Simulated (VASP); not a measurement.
Input of a VASP 6.6.1 run:

The input INCAR:

```
  PREC = Accurate
  ENCUT = 500
  EDIFF = 1E-6
  ISMEAR = 0
  SIGMA = 0.1
  LREAL = False
  LASPH = True
  NELM = 120
  ALGO = Normal
  ISIF = 2
  LWAVE = False
  LCHARG = False
  GGA = PE
  NBANDS = 20
  GGA_COMPAT = False
```

Contents of KPOINTS:

```
regular mesh
0
Gamma
  6 6 6
```

The input POSCAR:

```
TaSi3
1.0
    0.0000000000      3.2724198790      3.2724198790
    3.2724198790      0.0000000000      3.2724198790
    3.2724198790      3.2724198790      0.0000000000
Ta Si
1 3
Direct
    0.0000000000      0.0000000000      0.0000000000
    0.5000000000      0.5000000000      0.5000000000
    0.2500000000      0.2500000000      0.2500000000
    0.7500000000      0.7500000000      0.7500000000
```

Potentials or basis: VASP PAW PBE potentials, release 64 (Ta_pv, Si).

Command:

```console
$ cat potpaw_PBE.64/Ta_pv/POTCAR potpaw_PBE.64/Si/POTCAR > POTCAR
$ mpirun -np 1 vasp_std > vasp.out
```

(1) What does it give for the pressure?

Results:

(1) -12.2 GPa.

The PBE single point behind this (4 atoms in its input) took 49 s (wall time) on one MPI rank of Intel Xeon 8259CL. The host was shared with other jobs.
